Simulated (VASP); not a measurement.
Set up this calculation in VASP 6.6.1, as the native input.

```yaml
Task: single point
Functional: PBE
Potentials_or_basis: VASP PAW PBE potentials, release 64 (Ge_d)
Cutoff: 500 eV
k_mesh: 8 × 8 × 8
Occupations: fermi-dirac, width 0.02 eV
Spin: no spin polarisation
Dipole_correction: no
Further_INCAR_settings: ALGO = Normal; EDIFF = 1e-06; NBANDS = 21
```

The structure of Ge lies in POSCAR:

```
Ge
1.0
    0.0000000000      2.6791433449      2.9457134645
    2.6791433449      0.0000000000      2.9457134645
    2.6791433449      2.6791433449      0.0000000000
Ge
2
Direct
    0.0000000000      0.0000000000      0.0000000000
    0.2500000000      0.2500000000      0.2500000000
```

This cell differs from its parent crystal: epitaxial xy strain -5.6%.

One way to write it, as run:

INCAR

```
PREC     = Accurate       # precision mode
ENCUT    = 500            # plane-wave cutoff, eV
EDIFF    = 1E-6           # SCF threshold, eV
ISMEAR   = -1             # smearing method
SIGMA    = 0.02           # smearing width, eV
LREAL    = F              # projectors in reciprocal space
LASPH    = T              # aspherical terms in the spheres
NELM     = 120            # most SCF steps
ALGO     = Normal         # electronic algorithm
ISIF     = 2              # what is computed and relaxed
LWAVE    = F              # write WAVECAR
LCHARG   = T              # write CHGCAR
GGA      = PE             # functional
LELF     = T              # ELF
LVHAR    = T            
NBANDS   = 21             # bands
GGA_COMPAT= F
```

KPOINTS

```
Automatic mesh
0
Gamma
  8 8 8
```

Potentials or basis: VASP PAW PBE potentials, release 64 (Ge_d).

Run with:

```bash
$ cat potpaw_PBE.64/Ge_d/POTCAR > POTCAR
$ mpirun -np 1 vasp_std > vasp.out
```

Results of the run:

| Item | Value |
| --- | --- |
| Pressure | 9.4 GPa |
| Band gap on the k mesh | zero (bands 14 and 15 overlap by 0.10 eV) |

Caveat: the cell differs from its parent crystal (epitaxial xy strain -5.6%); the stress differs along the axes, from 4 to 12 GPa; semilocal functionals underestimate gaps, and a narrow one can read as zero.

Wall time 95 s on 1 thread of Intel Xeon 8481C, on a shared host, peak memory 0.18 GiB.
